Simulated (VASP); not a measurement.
Wanted: the native input for a VASP 6.6.1 run.

| Item | Value |
| --- | --- |
| Task | single point |
| Functional | rpbe exchange, lyp correlation |
| Potentials or basis | VASP PAW PBE potentials, release 64 (Pt, Sb) |
| Cutoff | 400 eV |
| k mesh | 3 × 4 × 3, shifted |
| Occupations | methfessel-paxton, width 0.0387 eV |
| Spin | no spin polarisation |
| Dipole correction | no |
| k mesh for the DOS | 5 × 6 × 5 |
| Occupations for the DOS | tetrahedron |
| Further INCAR settings | ALGO = Normal; EDIFF = 1e-06 |

The system is Sb4Pt3.

```xyz
7
Lattice="6.2658 3.5797 0.0128 -2.0945 3.5899 0.0095 0.0022 0.0159 5.5159" Properties=species:S:1:pos:R:3 pbc="T T T"
Pt    2.0585    3.5681    0.0512
Pt    6.2178    3.6465    2.7514
Pt    2.1328    3.5087    2.7366
Sb    0.0277    2.4351    1.2810
Sb    4.1501    2.4307    1.4429
Sb    2.0116    1.2584    4.1084
Sb    4.1918    4.7680    4.1281
```

One way to write it, as run:

POSCAR

```
Sb4Pt3
1.0
    6.2658300000      3.5796750000      0.0128160000
   -2.0945380000      3.5899430000      0.0095210000
    0.0021870000      0.0158590000      5.5159280000
Pt Sb
3 4
Direct
    0.4955720000      0.4997290000      0.0072660000
    0.9982360000      0.0181870000      0.4964580000
    0.4996580000      0.4769630000      0.4941400000
    0.1730650000      0.5047270000      0.2309650000
    0.6661600000      0.0116890000      0.2600180000
    0.3276510000      0.0205470000      0.7440350000
    0.8337120000      0.4935310000      0.7456100000
```

INCAR.step1

```
  PREC = Accurate
  ENCUT = 400
  EDIFF = 1E-6
  ISMEAR = 1
  SIGMA = 0.0387
  LREAL = F
  LASPH = T
  NELM = 120
  ALGO = Normal
  ISIF = 2
  LWAVE = F
  LCHARG = T
  LMAXMIX = 4
  GGA = LIBXC
  LIBXC1 = GGA_X_RPBE
  LIBXC2 = GGA_C_LYP
  NBANDS = 34
  GGA_COMPAT = F
  NEDOS = 2001
  LORBIT = 11
```

KPOINTS.step1

```
Automatic mesh
0
Gamma
  3 4 3
  0 0.5 0.5
```

INCAR.step2

```
  PREC = Accurate
  ENCUT = 400
  EDIFF = 1E-6
  ISMEAR = -5
  SIGMA = 0.0387
  LREAL = F
  LASPH = T
  NELM = 120
  ALGO = Normal
  ISIF = 2
  LWAVE = F
  LCHARG = F
  LMAXMIX = 4
  GGA = LIBXC
  LIBXC1 = GGA_X_RPBE
  LIBXC2 = GGA_C_LYP
  LORBIT = 10
  NEDOS = 2001
  ICHARG = 11
  GGA_COMPAT = F
```

KPOINTS.step2

```
Automatic mesh
0
Gamma
  5 6 5
```

Potentials or basis: VASP PAW PBE potentials, release 64 (Pt, Sb).

Command:

```sh
$ cat potpaw_PBE.64/Pt/POTCAR potpaw_PBE.64/Sb/POTCAR > POTCAR
$ cp INCAR.step1 INCAR
$ cp KPOINTS.step1 KPOINTS
$ mpirun -np 1 vasp_std > vasp.out
$ cp INCAR.step2 INCAR
$ cp KPOINTS.step2 KPOINTS
$ mpirun -np 1 vasp_std > vasp.out
```

Results of the run:

| Quantity | Value |
| --- | --- |
| Valence electrons inside the program's atomic spheres | Pt 9.42, 9.32, 9.51; Sb 2.40, 2.38 (each value once) |

Caveat: the k points lie up to 0.38 Å⁻¹ apart.

Run time: 2.8 min on 1 thread of Intel(R) Xeon(R) Platinum 8259CL CPU @ 2.50GHz (Skylake/Cascade Lake), on a shared host, peak memory 0.35 GiB.
